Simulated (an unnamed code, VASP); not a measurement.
# One calculation of BN, two programs

INCAR

```
SYSTEM = BN
PREC     = Accurate       ! precision mode
ENCUT    = 520            ! plane-wave cutoff, eV
EDIFF    = 1E-7           ! SCF threshold, eV
ISMEAR   = 0              ! smearing method
SIGMA    = 0.05           ! smearing width, eV
LREAL    = .FALSE.        ! projectors in reciprocal space
LASPH    = .TRUE.         ! aspherical terms in the spheres
NELM     = 60             ! most SCF steps
ALGO     = Normal         ! electronic algorithm
ISIF     = 2              ! what is computed and relaxed
LWAVE    = .FALSE.        ! write WAVECAR
LCHARG   = .FALSE.        ! write CHGCAR
NBANDS   = 16             ! bands
```

The input KPOINTS:

```
Automatic mesh
0
G
  12 12 4
  0 0 0
```

The input POSCAR:

```
BN
1.0
    2.4475313905      0.0000000000      0.0000000000
   -1.2237656953      2.1196243608      0.0000000000
    0.0000000000      0.0000000000      7.0356737352
B N
2 2
Direct
    0.3333333333      0.6666666667      0.2500000000
    0.6666666667      0.3333333333      0.7500000000
    0.3333333333      0.6666666667      0.7500000000
    0.6666666667      0.3333333333      0.2500000000
```

Input for the unnamed code:

```yaml
crystal:
  lattice:
    - [2.4475313905, 0.0, 0.0]
    - [-1.2237656953, 2.1196243608, 0.0]
    - [0.0, 0.0, 7.0356737352]
  atoms:
    - { symbol: B, position: [0.3333333333, 0.6666666667, 0.25] }
    - { symbol: B, position: [0.6666666667, 0.3333333333, 0.75] }
    - { symbol: "N", position: [0.3333333333, 0.6666666667, 0.75] }
    - { symbol: "N", position: [0.6666666667, 0.3333333333, 0.25] }
basis:
  ecutwfc: 520.0
kpoints:
  mp_grid: { grid: [12, 12, 4] }
hamiltonian:
  xc: lda
  pseudopotentials: { kind: paw, paw: { folder: soft_1 } }
scf:
  occupations: { method: gaussian, width: 0.05 }
output:
  forces: true
  stress: true
  eigenvalues: true
  write_density: true
  write_potential: true
  elf: true
  volumetric_format: npy
```

Alike in both runs: task single point; functional LDA; k mesh 12 × 12 × 4; occupations gaussian, width 0.05 eV; no spin polarisation.

|  | VASP | unnamed code |
| --- | --- | --- |
| version | VASP 6.6.1 | unnamed code |
| potentials or method | VASP PAW LDA potentials, release 64 (B, N), cutoff 520 eV | scalar-relativistic, plane waves, PAW |
| valence electrons in the cell | 16 | 16 |

The unnamed code gave:

```
gap on the k mesh at the Fermi level (eV)                     : 4.29
least direct gap on the mesh (eV)                             : 4.69
pressure (GPa)                                                : 12.0
traceless stress, the component that is largest in VASP (GPa) : -13.27
```

Task: Estimate VASP's values.

Result: gap on the k mesh at the Fermi level (eV): 4.27; least direct gap on the mesh (eV): 4.68; pressure (GPa): 12.6; traceless stress, the component that is largest in VASP (GPa): -14.04.

LDA's correlation is that of Perdew and Zunger in VASP and of Perdew and Wang (1992) in the unnamed code.

Run times:

|  | unnamed code | VASP |
| --- | --- | --- |
| wall time | 1.6 s | not given |
| run on | 1 thread | 1 core |
| processor | Intel Xeon 6975P-C (Granite Rapids) | Intel Xeon 8259CL |
| launch command | `dft run input.yaml --threads 1 --pin off --max-ram 2048MiB --backend cpu --events-out ev --progress --plain --runs-dir out` | `mpirun -np 1 vasp_std > vasp.out` |

Each time is that of a single run on a shared host, so it is rough. A time includes anything else that the run computed. The unnamed code was a development build. These times show the scale of the cost.
